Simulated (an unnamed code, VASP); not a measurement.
Ge: VASP beside the unnamed code

The input INCAR:

```
SYSTEM = Ge
PREC = Accurate
ENCUT = 520
EDIFF = 1E-7
ISMEAR = 0
SIGMA = 0.15
LREAL = .FALSE.
LASPH = .TRUE.
NELM = 80
ALGO = Normal
ISIF = 2
LWAVE = .FALSE.
LCHARG = .TRUE.
GGA = PE
LELF = .TRUE.
LVHAR = .TRUE.
NBANDS = 66
```

File KPOINTS:

```
regular mesh
0
G
  15 15 4
  0 0 0
```

POSCAR

```
Ge
1.0
    4.0130515014      0.0000000000      0.0000000000
   -2.0065257507      3.4754045469      0.0000000000
    0.0000000000      0.0000000000     13.6897225868
Ge
8
Direct
    0.0000000000      0.0000000000      0.4180222316
    0.0000000000      0.0000000000      0.5819777684
    0.0000000000      0.0000000000      0.9180222316
    0.0000000000      0.0000000000      0.0819777684
    0.3333333333      0.6666666667      0.3442031336
    0.6666666667      0.3333333333      0.6557968664
    0.6666666667      0.3333333333      0.8442031336
    0.3333333333      0.6666666667      0.1557968664
```

Input for the unnamed code:

```yaml
crystal:
  lattice:
    - [4.0130515014, 0.0, 0.0]
    - [-2.0065257507, 3.4754045469, 0.0]
    - [0.0, 0.0, 13.6897225868]
  atoms:
    - { symbol: Ge, position: [0.0, 0.0, 0.4180222316] }
    - { symbol: Ge, position: [0.0, 0.0, 0.5819777684] }
    - { symbol: Ge, position: [0.0, 0.0, 0.9180222316] }
    - { symbol: Ge, position: [0.0, 0.0, 0.0819777684] }
    - { symbol: Ge, position: [0.3333333333, 0.6666666667, 0.3442031336] }
    - { symbol: Ge, position: [0.6666666667, 0.3333333333, 0.6557968664] }
    - { symbol: Ge, position: [0.6666666667, 0.3333333333, 0.8442031336] }
    - { symbol: Ge, position: [0.3333333333, 0.6666666667, 0.1557968664] }
basis:
  ecutwfc: 420
kpoints:
  mp_grid: { grid: [15, 15, 4] }
hamiltonian:
  xc: pbe
scf:
  occupations: { method: gaussian, width: 0.15 }
output:
  forces: true
  stress: true
  eigenvalues: true
```

Alike in both runs: task single point; functional PBE; k mesh 15 × 15 × 4; occupations gaussian, width 0.15 eV; no spin polarisation.

|  | VASP | unnamed code |
| --- | --- | --- |
| version | VASP 6.6.1 | unnamed code |
| potentials or method | VASP PAW PBE potentials, release 64 (Ge_d) | scalar-relativistic, plane waves, PAW |
| plane-wave cutoff (eV) | 520 | 420 |
| valence electrons in the cell | 112 | 112 |

VASP gave:

| Quantity | Value |
| --- | --- |
| gap on the k mesh at the Fermi level (eV) | none |
| pressure (GPa) | 1.2 |
| traceless stress, the component that is largest in VASP (GPa) | 2.52 |
| rms of the force components (eV/Å) | 1.258 |

Q: Which values does the unnamed code return?

A: gap on the k mesh at the Fermi level (eV): none; pressure (GPa): 1.2; traceless stress, the component that is largest in VASP (GPa): 2.54; rms of the force components (eV/Å): 1.260.

Atom by atom the forces differ by 0.002 eV/Å (rms over components). A gap of «none» marks a metal or a gap that the smearing closes.

Time and hardware:

|  | VASP | unnamed code |
| --- | --- | --- |
| wall time | not given | 9.5 s |
| run on | 1 core | 4 threads |
| processor | AMD EPYC 7R13 (Zen 3) | Arm Neoverse V2 |
| launch command | `mpirun -np 1 vasp_std > vasp.out` | `dft run input.yaml --threads 4 --pin off --max-ram 8192MiB --backend cpu --events-out ev --progress --plain --runs-dir out` |

Each time is that of a single run on a host shared with other jobs, which can slow it. A time includes anything else that the run computed. The unnamed code was a development build.
